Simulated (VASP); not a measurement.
Write the native input for VASP 6.6.1 that does the following.

| Property | Result |
| --- | --- |
| Task | single point |
| Functional | LDA |
| Potentials or basis | VASP PAW LDA potentials, release 64 (Zr_sv) |
| Cutoff | 500 eV |
| k mesh | 12 × 12 × 12 |
| Occupations | fermi-dirac, width 0.08 eV |
| Spin | no spin polarisation |
| Dipole correction | no |
| Further INCAR settings | ALGO = Normal; EDIFF = 1e-06; NBANDS = 19 |

The structure of Zr lies in POSCAR:

```
Zr
1.0
    0.0000000000      2.4010079427      2.4010079427
    2.4010079427      0.0000000000      2.4010079427
    2.4010079427      2.4010079427      0.0000000000
Zr
2
Direct
   -0.1250000000     -0.1250000000     -0.1250000000
    0.1250000000      0.1250000000      0.1250000000
```

This isn't the form of Zr at room conditions, which is hcp.

These files were run (other wordings do the same):

INCAR

```
SYSTEM = Zr
PREC = Accurate
ENCUT = 500
EDIFF = 1E-6
ISMEAR = -1
SIGMA = 0.08
LREAL = .FALSE.
LASPH = .TRUE.
NELM = 120
ALGO = Normal
ISIF = 2
LWAVE = .FALSE.
LCHARG = .FALSE.
GGA = CA
NBANDS = 19
GGA_COMPAT = .FALSE.
```

KPOINTS

```
Automatic mesh
0
G
  12 12 12
  0 0 0
```

Potentials or basis: VASP PAW LDA potentials, release 64 (Zr_sv).

Command:

```bash
$ cat potpaw_LDA.64/Zr_sv/POTCAR > POTCAR
$ mpirun -np 1 vasp_std > vasp.out
```

It gave:

| Quantity | Value |
| --- | --- |
| Pressure | 161.4 GPa |
| Band gap on the k mesh | zero (bands 12 and 13 overlap by 3.62 eV) |

Caveat: atoms lie so close that the PAW spheres overlap strongly, which falsifies energies and pressures; the cell stands under pressure.

Wall time 52 s on 1 thread of Intel Xeon 8481C, on a shared host, peak memory 0.16 GiB.
